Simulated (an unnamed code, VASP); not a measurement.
# CdS: VASP beside the unnamed code

POSCAR

```
CdS
1.0
    0.0000000000      3.1612690159      2.4657898324
    3.1612690159      0.0000000000      2.4657898324
    3.1612690159      3.1612690159      0.0000000000
Cd S
1 1
Direct
    0.0000000000      0.0000000000      0.0000000000
    0.7500000000      0.7500000000      0.7500000000
```

The input INCAR.step1:

```
SYSTEM = CdS
ALGO = Normal ; EDIFF = 1E-4
ENCUT = 520 ; GGA = PE
ISMEAR = 0 ; LASPH = .TRUE.
LCHARG = .FALSE. ; LREAL = .FALSE.
LWAVE = .TRUE. ; NBANDS = 16
NELM = 60 ; PREC = Accurate
SIGMA = 0.05
```

INCAR.step2

```
SYSTEM = CdS
ALGO = Normal ; EDIFF = 1E-6
ENCUT = 520 ; ISIF = 2
ISMEAR = 0 ; ISTART = 1
LASPH = .TRUE. ; LCHARG = .TRUE.
LELF = .TRUE. ; LMIXTAU = .TRUE.
LREAL = .FALSE. ; LVHAR = .TRUE.
LWAVE = .FALSE. ; METAGGA = R2SCAN
NBANDS = 16 ; NELM = 60
PREC = Accurate ; SIGMA = 0.05
```

File KPOINTS:

```
k-points
0
G
  10 10 10
  0 0 0
```

Input for the unnamed code:

```yaml
crystal:
  lattice:
    - [0.0, 3.1612690159, 2.4657898324]
    - [3.1612690159, 0.0, 2.4657898324]
    - [3.1612690159, 3.1612690159, 0.0]
  atoms:
    - { symbol: Cd, position: [0.0, 0.0, 0.0] }
    - { symbol: S, position: [0.75, 0.75, 0.75] }
basis:
  ecutwfc: 500
kpoints:
  mp_grid: { grid: [10, 10, 10] }
hamiltonian:
  xc: r2scan
scf:
  occupations: { method: gaussian, width: 0.05 }
output:
  forces: true
  stress: true
  eigenvalues: true
```

Alike in both runs: task single point; functional r2SCAN; k mesh 10 × 10 × 10; occupations gaussian, width 0.05 eV; no spin polarisation.

|  | VASP | unnamed code |
| --- | --- | --- |
| version | VASP 6.6.1 | unnamed code |
| potentials or method | VASP PAW PBE potentials, release 64 (Cd, S) | scalar-relativistic, plane waves, PAW |
| plane-wave cutoff (eV) | 520 | 500 |
| valence electrons in the cell | 18 | 26 |

```csv
,VASP,unnamed code,unnamed code less VASP
gap on the k mesh at the Fermi level (eV),1.26,1.26,0.000
least direct gap on the mesh (eV),1.26,1.26,0.000
pressure (GPa),0.4,0.0,-0.33
"traceless stress, the component that is largest in VASP (GPa)",1.57,1.63,+0.059
```

VASP's potentials were made for PBE, not for r2SCAN. With one functional, cell and mesh, what is left measures potentials, basis and numerics. VASP's potentials hold 18 valence electrons a cell and the unnamed code's 26, so a difference there can come from the potentials and not from the codes.

Cost of the runs:

|  | VASP | unnamed code |
| --- | --- | --- |
| wall time | not given | 18 s |
| run on | 1 core | 1 thread |
| processor | Intel Xeon 8259CL | Arm Neoverse V1 |
| launch command | `mpirun -np 1 vasp_std > vasp.out` | `dft run input.yaml --threads 1 --pin off --max-ram 2560MiB --backend cpu --events-out ev --progress --plain --runs-dir out` |

Each run was timed once on a shared host, so it is rough. A run may also have computed things that aren't shown. The unnamed code was a development build.
